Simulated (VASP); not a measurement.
# ZnF2 (CdI2 type) (P-3m1) in VASP: electric field gradients with PBE

Aim: the electric field gradients of ZnF2 (CdI2 type) with PBE.

Everything below comes from runs of VASP 6.6.1. Logs are shortened: lines on timing, memory, paths and dates and some standing lists are left out, and cuts for length are marked.

## 1. The cell of the first run

The structure is trigonal, space group P-3m1 (No. 164). The conventional cell has a = 3.177 Å, b = 3.177 Å, c = 5.102 Å, α = 90.00°, β = 90.00°, γ = 120.00°. Within 2.8 Å of Zn (site symmetry -3m) lie 6 F at 2.08 Å. Within 2.8 Å of F (site symmetry 3m) lie 3 Zn at 2.08 Å and 3 F at 2.68 Å.

## 2. Electric field gradients, PBE

Contents of INCAR:

```
PREC     = Accurate       # precision mode
ENCUT    = 520            # plane-wave cutoff, eV
EDIFF    = 1E-8           # SCF threshold, eV
ISMEAR   = -1             # smearing method
SIGMA    = 0.05           # smearing width, eV
LREAL    = False          # projectors in reciprocal space
LASPH    = True           # aspherical terms in the spheres
NELM     = 100            # most SCF steps
ALGO     = Normal         # electronic algorithm
ISIF     = 2              # what is computed and relaxed
LWAVE    = False          # write WAVECAR
LCHARG   = False          # write CHGCAR
GGA      = PE             # functional
LEFG     = True         
NBANDS   = 20             # bands
```

Contents of KPOINTS:

```
Automatic mesh
0
Gamma
  14 14 8
```

Contents of POSCAR:

```
ZnF2
1.0
    3.1774460360      0.0000000000      0.0000000000
   -1.5887230180      2.7517489863      0.0000000000
    0.0000000000      0.0000000000      5.1019441791
Zn F
1 2
Direct
    0.0000000000      0.0000000000      0.0000000000
    0.3333333333      0.6666666667      0.1916493939
    0.6666666667      0.3333333333      0.8083506061
```

Potentials or basis: VASP PAW PBE potentials, release 64 (Zn, F).

Started as:

```sh
> cat potpaw_PBE.64/Zn/POTCAR potpaw_PBE.64/F/POTCAR > POTCAR
> mpirun -np 1 vasp_std > vasp.out
```

OUTCAR:

```text
PREC = Accurate
   ENCUT = 520
   EDIFF = 1E-8
   ISMEAR = -1
   LREAL = False
   LASPH = True
   NELM = 100
   ISIF = 2
   GGA = PE

 ion  position               nearest neighbor table
   1  0.000  0.000  0.000-   2 2.08   3 2.08   2 2.08   3 2.08   3 2.08   2 2.08
   2  0.333  0.667  0.192-   1 2.08   1 2.08   1 2.08
   3  0.667  0.333  0.808-   1 2.08   1 2.08   1 2.08

  LATTYP: Found a hexagonal cell.
 ALAT       =     3.1774460360
 C/A-ratio  =     1.6056745327

  Lattice vectors:

 A1 = (   3.1774460360,   0.0000000000,   0.0000000000)
 A2 = (  -1.5887230180,   2.7517489863,   0.0000000000)
 A3 = (   0.0000000000,   0.0000000000,   5.1019441791)

Analysis of symmetry for initial positions (statically):
=====================================================================
 Subroutine PRICEL returns:
 Original cell was already a primitive cell.

 Routine SETGRP: Setting up the symmetry group for a
 hexagonal supercell.

 Subroutine GETGRP returns: Found 12 space group operations
 (whereof 12 operations were pure point group operations)
 out of a pool of 24 trial point group operations.

The static configuration has the point symmetry D_3d.

Analysis of symmetry for dynamics (positions and initial velocities):
=====================================================================
 Subroutine PRICEL returns:
 Original cell was already a primitive cell.

 Routine SETGRP: Setting up the symmetry group for a
 hexagonal supercell.

 Subroutine GETGRP returns: Found 12 space group operations
 (whereof 12 operations were pure point group operations)
 out of a pool of 24 trial point group operations.

The dynamic configuration has the point symmetry D_3d.

 Subroutine INISYM returns: Found 12 space group operations
 (whereof 12 operations are pure point group operations),
 and found     1 'primitive' translations

----------------------------------------------------------------------------------------

                                     Primitive cell

  volume of cell :      44.6090

  direct lattice vectors                    reciprocal lattice vectors
     3.177446036  0.000000000  0.000000000     0.314718169  0.181702620  0.000000000
    -1.588723018  2.751748986  0.000000000     0.000000000  0.363405240  0.000000000
     0.000000000  0.000000000  5.101944179     0.000000000  0.000000000  0.196003712

  length of vectors
     3.177446036  3.177446036  5.101944179     0.363405240  0.363405240  0.196003712

  position of ions in fractional coordinates (direct lattice)
     0.000000000  0.000000000  0.000000000
     0.333333333  0.666666667  0.191649394
     0.666666667  0.333333333  0.808350606

  ion indices of the primitive-cell ions
   primitive index   ion index
                 1           1
                 2           2
                 3           3

----------------------------------------------------------------------------------------

 KPOINTS: Automatic mesh

Automatic generation of k-mesh.
 Grid dimensions read from file:
 generate k-points for:   14   14    8

 Generating k-lattice:

  Cartesian coordinates                     Fractional coordinates (reciprocal lattice)
     0.022479869  0.012978759  0.000000000     0.071428571  0.000000000  0.000000000
     0.000000000  0.025957517  0.000000000     0.000000000  0.071428571  0.000000000
     0.000000000  0.000000000  0.024500464     0.000000000  0.000000000  0.125000000

  Length of vectors
     0.025957517  0.025957517  0.024500464

  Shift w.r.t. Gamma in fractional coordinates (k-lattice)
     0.000000000  0.000000000  0.000000000

 Subroutine IBZKPT returns following result:
 ===========================================

 Found    168 irreducible k-points:

 Following reciprocal coordinates:
            Coordinates               Weight
  0.000000  0.000000  0.000000      1.000000
  0.071429  0.000000  0.000000      6.000000
  0.142857  0.000000  0.000000      6.000000
  0.214286  0.000000  0.000000      6.000000
  0.285714  0.000000  0.000000      6.000000
  0.357143  0.000000  0.000000      6.000000
[... 16 lines left out ...]
  0.285714  0.285714  0.000000      6.000000
  0.357143  0.285714  0.000000      6.000000
 [... further k-points ...]
   k-points           NKPTS =    168   k-points in BZ     NKDIM =    168   number of bands    NBANDS=     20
   number of dos      NEDOS =    301   number of ions     NIONS =      3
   total plane-waves  NPLWV =  23040
   dimension x,y,z NGX =    24 NGY =   24 NGZ =   40
   dimension x,y,z NGXF=    48 NGYF=   48 NGZF=   80
   ions per type =               1   2
   NGX,Y,Z   is equivalent  to a cutoff of  12.56, 12.56, 13.03 a.u.
   NGXF,Y,Z  is equivalent  to a cutoff of  25.11, 25.11, 26.07 a.u.
 SYSTEM =  unknown system
   PREC   = accura    normal or accurate (medium, high low for compatibility)
   ISTART =      0    job   : 0-new  1-cont  2-samecut
   ICHARG =      2    charge: 1-file 2-atom 10-const
   ISPIN  =      1    spin polarized calculation?
   LNONCOLLINEAR =      F non collinear calculations
   LSORBIT =      F    spin-orbit coupling
   LASPH  =      T    aspherical Exc in radial PAW
   ENCUT  =  520.0 eV  38.22 Ry    6.18 a.u.   5.91  5.91  9.49*2*pi/ulx,y,z
   NELM   =    100;   NELMIN=  2; NELMDL= -5     # of ELM steps
   EDIFF  = 0.1E-07   stopping-criterion for ELM
   LREAL  =      F    real-space projection
   EDIFFG = 0.1E-06   stopping-criterion for IOM
   NSW    =      0    number of steps for IOM
   IBRION =     -1    ionic relax: 0-MD 1-quasi-New 2-CG
   NFREE  =      0    steps in history (QN), initial steepest desc. (CG)
   ISIF   =      2    stress and relaxation
   ISYM   =      2    0-nonsym 1-usesym 2-fastsym
   POTIM  = 0.5000    time-step for ionic-motion
   TEBEG  =    0.0;   TEEND  =   0.0 temperature during run
   PSTRESS=    0.0 pullay stress
   NELECT =      26.0000    total number of electrons
   NUPDOWN=      -1.0000    fix difference up-down
   EMIN   =  10.00;   EMAX   =-10.00  energy-range for DOS
   EFERMI =   0.00;   METHOD = LEGACY
   ISMEAR =    -1;   SIGMA  =   0.05  broadening in eV -4-tet -1-fermi 0-gaus
   EFERMI_NEDOS =   21; number of points for ismear=-14 and -15
   IALGO  =     38    algorithm
   IMIX   =      4    mixing-type and parameters
     AMIX     =   0.40;   BMIX     =  1.00
     AMIX_MAG =   1.60;   BMIX_MAG =  1.00
  volume/ion in A,a.u.               =      14.87       100.35
  Fermi-wavevector in a.u.,A,eV,Ry     =   1.367493  2.584187 25.443392  1.870037
  Thomas-Fermi vector in A             =   2.493540
   LORBIT       =      0    0 simple, 1 ext, 2 COOP (PROOUT), +10 PAW based schemes
   GGA     = PE    functional components
[... 5 lines left out ...]
 non-spin polarized calculation
  energy-cutoff  :      520.00
  volume of cell :       44.61
 maximum number of plane-waves:      1222
   NGX = 11   NGY = 11   NGZ = 19

 number of electron      25.9999991 magnetization

 Free energy of the ion-electron system (eV)
  ---------------------------------------------------
  ext. energy  EPLUGINS =         0.00000000
  ---------------------------------------------------
  free energy    TOTEN  =       -11.41622808 eV

  energy without entropy =      -11.41622808  energy(sigma->0) =      -11.41622808

 E-fermi :  -2.0870     XC(G=0):  -8.7290

 val. band max:       -3.2701915284   @ k =   0.0000   0.0000   0.5000
 cond. band min:       0.8382707459   @ k =   0.0000   0.0000   0.0000
 fundamental gap:      4.1084622743
 Fermi energy:        -2.0870030577

 k-point     1 :       0.0000    0.0000    0.0000
  band No.  band energies     occupation
      1     -24.3505      2.00000
      2     -23.5780      2.00000
      3      -7.5322      2.00000
      4      -7.5322      2.00000
      5      -7.4891      2.00000
      6      -6.0453      2.00000
[... 12 lines left out ...]
     19      18.3253      0.00000
     20      18.5472      0.00000

 k-point     2 :       0.0714    0.0000    0.0000
  band No.  band energies     occupation
      1     -24.3310      2.00000
      2     -23.5798      2.00000
      3      -7.5255      2.00000
      4      -7.5104      2.00000
      5      -7.4565      2.00000
      6      -6.0870      2.00000
[... 498 lines left out ...]
 k-point    24 :       0.3571    0.2857    0.0000
  band No.  band energies     occupation
      1     -23.7763      2.00000
      2     -23.7335      2.00000
      3      -7.3785      2.00000
      4      -7.2805      2.00000
      5      -7.0477      2.00000
      6      -6.4649      2.00000
[... 12 lines left out ...]
     19      12.6881      0.00000
     20      12.9954      0.00000

 [... further k-points ...]

------------------------ aborting loop because EDIFF is reached ----------------------------------------

  FORCE on cell =-STRESS in cart. coord.  units (eV):
  Direction    XX          YY          ZZ          XY          YZ          ZX
  --------------------------------------------------------------------------------------
  -------------------------------------------------------------------------------------
  Total        0.1609743      0.1609743      0.0220554      0.0000000      0.0000000      0.0000000
  in kB        5.7815514      5.7815514      0.7921411      0.0000000      0.0000000      0.0000000
  external PRESSURE =       4.1184146 kB  Pullay stress =       0.0000000 kB

 VOLUME and BASIS-vectors are now :
 -----------------------------------------------------------------------------
  energy-cutoff  :      520.00
  volume of cell :       44.61
      direct lattice vectors                 reciprocal lattice vectors
     3.177446036  0.000000000  0.000000000     0.314718169  0.181702620  0.000000000
    -1.588723018  2.751748986  0.000000000     0.000000000  0.363405240  0.000000000
     0.000000000  0.000000000  5.101944179     0.000000000  0.000000000  0.196003712

 POSITION                                       TOTAL-FORCE (eV/Angst)
 -----------------------------------------------------------------------------------
      0.00000      0.00000      0.00000         0.000000      0.000000      0.000000
     -0.00000      1.83450      0.97778         0.000000      0.000000      0.050049
      1.58872      0.91725      4.12416        -0.000000      0.000000     -0.050049
 -----------------------------------------------------------------------------------
    total drift:                                0.000000     -0.000000     -0.000000

  FREE ENERGIE OF THE ION-ELECTRON SYSTEM (eV)
  ---------------------------------------------------
  free  energy   TOTEN  =       -11.4162280752 eV

  energy  without entropy=      -11.4162280752  energy(sigma->0) =      -11.41622808

 Electric field gradients (V/A^2)
---------------------------------------------------------------------
 ion       V_xx      V_yy      V_zz      V_xy      V_xz      V_yz
---------------------------------------------------------------------
   1     -20.812   -20.819    41.632    -0.006    -0.000     0.000
   2      23.268    23.264   -46.532    -0.004    -0.000     0.000
   3      23.268    23.264   -46.532    -0.004    -0.000     0.000
---------------------------------------------------------------------

 Electric field gradients after diagonalization (V/A^2)
 (convention: |V_zz| > |V_xx| > |V_yy|)
----------------------------------------------------------------------
 ion       V_xx      V_yy      V_zz     asymmetry (V_yy - V_xx)/ V_zz
----------------------------------------------------------------------
   1     -20.822   -20.809    41.632       0.000
   2      23.270    23.262   -46.532       0.000
   3      23.270    23.262   -46.532       0.000
----------------------------------------------------------------------

           NMR quadrupolar parameters

 Cq : quadrupolar parameter    Cq=e*Q*V_zz/h
 eta: asymmetry parameters     (V_yy - V_xx)/ V_zz
 Q  : nuclear electric quadrupole moment in mb (millibarn)
----------------------------------------------------------------------
 ion       Cq(MHz)       eta       Q (mb)
----------------------------------------------------------------------
   1       0.101       0.000       1.000
   2      -0.113       0.000       1.000
   3      -0.113       0.000       1.000
----------------------------------------------------------------------
```

It took 74 s on 1 thread of Intel Xeon Platinum 8488C (Sapphire Rapids), shared host; peak memory 0.25 GiB.

Results:

* Free energy: -11.4162 eV
* Pressure: 0.4 GPa
* Largest force: 0.050 eV/Å
* Band gap on the k mesh: 4.11 eV, indirect (least direct gap 4.12 eV)

Forces on the atoms (eV/Å):
```
Zn   0.000  0.000  0.000
F    0.000  0.000  0.050
F    0.000  0.000 -0.050
```

Electric field gradients, principal values (V/Å²):
| atom | least | middle | greatest (by size) |
| --- | --- | --- | --- |
| 1 Zn | -20.809 | -20.822 | 41.632 |
| 2 F | 23.262 | 23.270 | -46.532 |
| 3 F | 23.262 | 23.270 | -46.532 |

Caveat: without QUAD_EFG the Cq values of the log hold for a quadrupole moment of 1 mb, not for the nuclei.
